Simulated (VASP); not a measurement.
Set up this calculation in VASP 6.6.1, as the native input.

| Quantity | Value |
| --- | --- |
| Task | single point |
| Functional | PBEsol |
| Potentials or basis | VASP PAW PBE potentials, release 64 (Co_sv, O) |
| Cutoff | 700 eV |
| k mesh | 16 × 16 × 16 |
| Occupations | gaussian, width 0.05 eV |
| Spin | collinear spin, ferromagnetic start |
| Starting moments | [3.0, 0.0] μB |
| Hubbard terms | Co d U = 7.0 eV |
| Dipole correction | no |
| Further INCAR settings | ALGO = Normal; EDIFF = 1e-06; NBANDS = 22 |

The structure of CoO lies in POSCAR:

```
CoO
1.0
    2.5724608895      0.0000000000      0.0000000000
    0.0000000000      2.5724608895      0.0000000000
    0.0000000000      0.0000000000      2.5724608895
Co O
1 1
Direct
    0.0000000000      0.0000000000      0.0000000000
    0.5000000000      0.5000000000      0.5000000000
```

The input as run:

INCAR

```
SYSTEM = CoO
  ALGO = Normal
  EDIFF = 1E-6
  ENCUT = 700
  GGA = PS
  GGA_COMPAT = .False.
  ISIF = 2
  ISMEAR = 0
  ISPIN = 2
  LASPH = .True.
  LCHARG = .True.
  LDAU = .True.
  LDAUJ = 0 0
  LDAUL = 2 -1
  LDAUPRINT = 1
  LDAUTYPE = 2
  LDAUU = 7 0
  LELF = .True.
  LMAXMIX = 4
  LORBIT = 11
  LREAL = .False.
  LVHAR = .True.
  LWAVE = .False.
  MAGMOM = 3 0
  NBANDS = 22
  NELM = 200
  PREC = Accurate
  SIGMA = 0.05
```

KPOINTS

```
k-points
0
Gamma
  16 16 16
  0 0 0
```

Potentials or basis: VASP PAW PBE potentials, release 64 (Co_sv, O).

Run with:

```bash
$ cat potpaw_PBE.64/Co_sv/POTCAR potpaw_PBE.64/O/POTCAR > POTCAR
$ mpirun -np 1 vasp_std > vasp.out
```

It gave:

```yaml
Pressure: 11.3 GPa
Band_gap_on_the_k_mesh: 1.72 eV (least direct gap 2.98 eV)
Net_moment: 3.00 μB per cell
Site_moments: Co +2.73; O +0.20 μB
Valence_electrons_inside_the_program's_atomic_spheres: Co 14.95; O 5.01
```

Caveat: the cell stands under pressure; the PAW data sets were made with another functional, which shifts forces and pressure a little; a cell with one magnetic atom can't hold antiferromagnetic order, which such compounds often take.

It took 2.8 min on 1 thread of Intel(R) Xeon(R) Platinum 8259CL CPU @ 2.50GHz (Skylake/Cascade Lake), with other jobs on the host, peak memory 0.26 GiB.
